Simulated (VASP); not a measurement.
# CaF2 (Fm-3m) in VASP: single point with PBE

Aim: the single point of CaF2 with PBE.

Program: VASP 6.6.1. These are calculated values, not measurements. Logs are shortened: lines on timing, memory, paths and dates and some standing lists are left out, and cuts for length are marked.

**1. The cell of the first run**

Symmetry: Fm-3m, No. 225, cubic system. Conventional cell: a = 5.463 Å, b = 5.463 Å, c = 5.463 Å, α = 90.00°, β = 90.00°, γ = 90.00°. Ca (site symmetry m-3m) has 8 F at 2.37 Å within 3.1 Å. F (site symmetry -43m) has 4 Ca at 2.37 Å and 6 F at 2.73 Å within 3.1 Å.

**2. Single point, PBE**

File INCAR:

```
ALGO = Normal ; EDIFF = 1E-6
ENCUT = 600 ; GGA = PE
GGA_COMPAT = F ; ISIF = 2
ISMEAR = 0 ; LASPH = T
LCHARG = T ; LELF = T
LREAL = F ; LVHAR = T
LWAVE = F ; NBANDS = 19
NELM = 120 ; PREC = Accurate
SIGMA = 0.05
```

File KPOINTS:

```
k-points
0
Gamma
  8 8 8
```

File POSCAR:

```
CaF2
1.0
    0.0000000000      2.7312500000      2.7312500000
    2.7312500000      0.0000000000      2.7312500000
    2.7312500000      2.7312500000      0.0000000000
Ca F
1 2
Direct
    0.0000000000      0.0000000000      0.0000000000
    0.2500000000      0.2500000000      0.2500000000
    0.7500000000      0.7500000000      0.7500000000
```

Potentials or basis: VASP PAW PBE potentials, release 64 (Ca_sv, F).

Command:

```
$ cat potpaw_PBE.64/Ca_sv/POTCAR potpaw_PBE.64/F/POTCAR > POTCAR
$ mpirun -np 1 vasp_std > vasp.out
```

OUTCAR:

```text
EDIFF = 1E-6
   ENCUT = 600
   GGA = PE
   ISIF = 2
   ISMEAR = 0
   LASPH = T
   LREAL = F
   NELM = 120
   PREC = Accurate

 ion  position               nearest neighbor table
   1  0.000  0.000  0.000-   2 2.37   3 2.37   3 2.37   3 2.37   3 2.37   2 2.37   2 2.37   2 2.37

   2  0.250  0.250  0.250-   1 2.37   1 2.37   1 2.37   1 2.37
   3  0.750  0.750  0.750-   1 2.37   1 2.37   1 2.37   1 2.37

  LATTYP: Found a face centered cubic cell.
 ALAT       =     5.4625000000

  Lattice vectors:

 A1 = (   0.0000000000,   2.7312500000,   2.7312500000)
 A2 = (   2.7312500000,   0.0000000000,   2.7312500000)
 A3 = (   2.7312500000,   2.7312500000,   0.0000000000)

Analysis of symmetry for initial positions (statically):
=====================================================================
 Subroutine PRICEL returns:
 Original cell was already a primitive cell.

 Routine SETGRP: Setting up the symmetry group for a
 face centered cubic supercell.

 Subroutine GETGRP returns: Found 48 space group operations
 (whereof 48 operations were pure point group operations)
 out of a pool of 48 trial point group operations.

The static configuration has the point symmetry O_h .

Analysis of symmetry for dynamics (positions and initial velocities):
=====================================================================
 Subroutine PRICEL returns:
 Original cell was already a primitive cell.

 Routine SETGRP: Setting up the symmetry group for a
 face centered cubic supercell.

 Subroutine GETGRP returns: Found 48 space group operations
 (whereof 48 operations were pure point group operations)
 out of a pool of 48 trial point group operations.

The dynamic configuration has the point symmetry O_h .

 Subroutine INISYM returns: Found 48 space group operations
 (whereof 48 operations are pure point group operations),
 and found     1 'primitive' translations

----------------------------------------------------------------------------------------

                                     Primitive cell

  volume of cell :      40.7488

  direct lattice vectors                    reciprocal lattice vectors
     0.000000000  2.731250000  2.731250000    -0.183066362  0.183066362  0.183066362
     2.731250000  0.000000000  2.731250000     0.183066362 -0.183066362  0.183066362
     2.731250000  2.731250000  0.000000000     0.183066362  0.183066362 -0.183066362

  length of vectors
     3.862570792  3.862570792  3.862570792     0.317080239  0.317080239  0.317080239

  position of ions in fractional coordinates (direct lattice)
     0.000000000  0.000000000  0.000000000
     0.250000000  0.250000000  0.250000000
     0.750000000  0.750000000  0.750000000

  ion indices of the primitive-cell ions
   primitive index   ion index
                 1           1
                 2           2
                 3           3

----------------------------------------------------------------------------------------

 KPOINTS: k-points

Automatic generation of k-mesh.
 Grid dimensions read from file:
 generate k-points for:    8    8    8

 Generating k-lattice:

  Cartesian coordinates                     Fractional coordinates (reciprocal lattice)
    -0.022883295  0.022883295  0.022883295     0.125000000  0.000000000  0.000000000
     0.022883295 -0.022883295  0.022883295     0.000000000  0.125000000  0.000000000
     0.022883295  0.022883295 -0.022883295     0.000000000  0.000000000  0.125000000

  Length of vectors
     0.039635030  0.039635030  0.039635030

  Shift w.r.t. Gamma in fractional coordinates (k-lattice)
     0.000000000  0.000000000  0.000000000

 Subroutine IBZKPT returns following result:
 ===========================================

 Found     29 irreducible k-points:

 Following reciprocal coordinates:
            Coordinates               Weight
  0.000000  0.000000  0.000000      1.000000
  0.125000  0.000000  0.000000      8.000000
  0.250000  0.000000  0.000000      8.000000
  0.375000  0.000000  0.000000      8.000000
  0.500000  0.000000  0.000000      4.000000
  0.125000  0.125000  0.000000      6.000000
[... 16 lines left out ...]
  0.500000  0.250000  0.125000     48.000000
 -0.375000  0.250000  0.125000     24.000000
 [... further k-points ...]
   k-points           NKPTS =     29   k-points in BZ     NKDIM =     29   number of bands    NBANDS=     19
   number of dos      NEDOS =    301   number of ions     NIONS =      3
   total plane-waves  NPLWV =  32768
   dimension x,y,z NGX =    32 NGY =   32 NGZ =   32
   dimension x,y,z NGXF=    64 NGYF=   64 NGZF=   64
   ions per type =               1   2
   NGX,Y,Z   is equivalent  to a cutoff of  13.77, 13.77, 13.77 a.u.
   NGXF,Y,Z  is equivalent  to a cutoff of  27.55, 27.55, 27.55 a.u.
 SYSTEM =  unknown system
   PREC   = accura    normal or accurate (medium, high low for compatibility)
   ISTART =      0    job   : 0-new  1-cont  2-samecut
   ICHARG =      2    charge: 1-file 2-atom 10-const
   ISPIN  =      1    spin polarized calculation?
   LNONCOLLINEAR =      F non collinear calculations
   LSORBIT =      F    spin-orbit coupling
   LASPH  =      T    aspherical Exc in radial PAW
   ENCUT  =  600.0 eV  44.10 Ry    6.64 a.u.   7.71  7.71  7.71*2*pi/ulx,y,z
   NELM   =    120;   NELMIN=  2; NELMDL= -5     # of ELM steps
   EDIFF  = 0.1E-05   stopping-criterion for ELM
   LREAL  =      F    real-space projection
   EDIFFG = 0.1E-04   stopping-criterion for IOM
   NSW    =      0    number of steps for IOM
   IBRION =     -1    ionic relax: 0-MD 1-quasi-New 2-CG
   NFREE  =      0    steps in history (QN), initial steepest desc. (CG)
   ISIF   =      2    stress and relaxation
   ISYM   =      2    0-nonsym 1-usesym 2-fastsym
   POTIM  = 0.5000    time-step for ionic-motion
   TEBEG  =    0.0;   TEEND  =   0.0 temperature during run
   PSTRESS=    0.0 pullay stress
   NELECT =      24.0000    total number of electrons
   NUPDOWN=      -1.0000    fix difference up-down
   EMIN   =  10.00;   EMAX   =-10.00  energy-range for DOS
   EFERMI =   0.00;   METHOD = LEGACY
   ISMEAR =     0;   SIGMA  =   0.05  broadening in eV -4-tet -1-fermi 0-gaus
   EFERMI_NEDOS =   21; number of points for ismear=-14 and -15
   IALGO  =     38    algorithm
   IMIX   =      4    mixing-type and parameters
     AMIX     =   0.40;   BMIX     =  1.00
     AMIX_MAG =   1.60;   BMIX_MAG =  1.00
  volume/ion in A,a.u.               =      13.58        91.66
  Fermi-wavevector in a.u.,A,eV,Ry     =   1.372273  2.593220 25.621575  1.883133
  Thomas-Fermi vector in A             =   2.497895
   LORBIT       =      0    0 simple, 1 ext, 2 COOP (PROOUT), +10 PAW based schemes
   GGA     = PE    functional components
   LHFCALC =     F    Hartree Fock is set to
   AEXX    =    0.0000 exact exchange contribution
   IVDW    =     0    specifies the selected vdW correction
   LEPSILON=     F    determine dielectric tensor
   LRPA    =     F    only Hartree local field effects (RPA)
 non-spin polarized calculation
 Gauss-broadening in eV      SIGMA  =   0.05
  energy-cutoff  :      600.00
  volume of cell :       40.75
 maximum number of plane-waves:      1380
   NGX = 15   NGY = 15   NGZ = 15

 number of electron      23.9999989 magnetization

 Free energy of the ion-electron system (eV)
  ---------------------------------------------------
  ext. energy  EPLUGINS =         0.00000000
  ---------------------------------------------------
  free energy    TOTEN  =       -17.33353589 eV

  energy without entropy =      -17.33353589  energy(sigma->0) =      -17.33353589

 E-fermi :  -0.7517     XC(G=0):  -9.6299

 val. band max:       -0.9732392093   @ k =   0.5000   0.5000   0.0000
 cond. band min:       6.3054646592   @ k =   0.0000   0.0000   0.0000
 fundamental gap:      7.2787038685
 Fermi energy:        -0.7517312818

 k-point     1 :       0.0000    0.0000    0.0000
  band No.  band energies     occupation
      1     -36.9982      2.00000
      2     -20.9073      2.00000
      3     -20.1361      2.00000
      4     -17.9375      2.00000
      5     -17.9375      2.00000
      6     -17.9375      2.00000
[... 11 lines left out ...]
     18      10.2523      0.00000
     19      15.9743      0.00000

 k-point     2 :       0.1250    0.0000    0.0000
  band No.  band energies     occupation
      1     -36.9933      2.00000
      2     -20.9467      2.00000
      3     -20.1754      2.00000
      4     -17.9436      2.00000
      5     -17.9436      2.00000
      6     -17.8692      2.00000
[... 11 lines left out ...]
     18      10.2125      0.00000
     19      15.2576      0.00000

 k-point     3 :       0.2500    0.0000    0.0000
  band No.  band energies     occupation
      1     -36.9815      2.00000
      2     -21.0129      2.00000
      3     -20.3025      2.00000
      4     -17.9584      2.00000
      5     -17.9584      2.00000
      6     -17.6971      2.00000
[... 11 lines left out ...]
     18      10.1165      0.00000
     19      13.9774      0.00000

 k-point     4 :       0.3750    0.0000    0.0000
  band No.  band energies     occupation
      1     -36.9697      2.00000
      2     -21.0368      2.00000
      3     -20.4728      2.00000
      4     -17.9731      2.00000
      5     -17.9731      2.00000
      6     -17.5193      2.00000
[... 407 lines left out ...]
     18      10.2426      0.00000
     19      14.4587      0.00000

 k-point    23 :       0.5000    0.2500    0.1250
  band No.  band energies     occupation
      1     -36.9632      2.00000
      2     -21.0279      2.00000
      3     -20.5954      2.00000
      4     -17.9966      2.00000
      5     -17.8274      2.00000
      6     -17.5503      2.00000
[... 11 lines left out ...]
     18      10.9135      0.00000
     19      13.7737      0.00000

 k-point    24 :      -0.3750    0.2500    0.1250
  band No.  band energies     occupation
      1     -36.9593      2.00000
      2     -20.9611      2.00000
      3     -20.7347      2.00000
      4     -18.0040      2.00000
      5     -17.7812      2.00000
      6     -17.5294      2.00000
[... 11 lines left out ...]
     18      11.5445      0.00000
     19      13.2184      0.00000

 [... further k-points ...]

------------------------ aborting loop because EDIFF is reached ----------------------------------------

  FORCE on cell =-STRESS in cart. coord.  units (eV):
  Direction    XX          YY          ZZ          XY          YZ          ZX
  --------------------------------------------------------------------------------------
  -------------------------------------------------------------------------------------
  Total        0.6134011      0.6134011      0.6134011     -0.0000000     -0.0000000     -0.0000000
  in kB       24.1179708     24.1179708     24.1179708     -0.0000000     -0.0000000     -0.0000000
  external PRESSURE =      24.1179708 kB  Pullay stress =       0.0000000 kB

 VOLUME and BASIS-vectors are now :
 -----------------------------------------------------------------------------
  energy-cutoff  :      600.00
  volume of cell :       40.75
      direct lattice vectors                 reciprocal lattice vectors
     0.000000000  2.731250000  2.731250000    -0.183066362  0.183066362  0.183066362
     2.731250000  0.000000000  2.731250000     0.183066362 -0.183066362  0.183066362
     2.731250000  2.731250000  0.000000000     0.183066362  0.183066362 -0.183066362

 POSITION                                       TOTAL-FORCE (eV/Angst)
 -----------------------------------------------------------------------------------
      0.00000      0.00000      0.00000        -0.000000      0.000000     -0.000000
      1.36563      1.36563      1.36563         0.000000      0.000000      0.000000
      4.09688      4.09688      4.09688        -0.000000     -0.000000     -0.000000
 -----------------------------------------------------------------------------------
    total drift:                                0.000000     -0.000000      0.000000

  FREE ENERGIE OF THE ION-ELECTRON SYSTEM (eV)
  ---------------------------------------------------
  free  energy   TOTEN  =       -17.3335358940 eV

  energy  without entropy=      -17.3335358940  energy(sigma->0) =      -17.33353589
```

It took 21 s on 1 thread of Intel Xeon 8259CL, shared host; peak memory 0.18 GiB.

Results:

* Free energy: -17.3335 eV
* Pressure: 2.4 GPa
* Band gap on the k mesh: 7.28 eV (least direct gap 7.53 eV)

A k mesh can miss the band edges. Expect the measured gap to be larger: semilocal functionals such as PBE lack the derivative discontinuity.
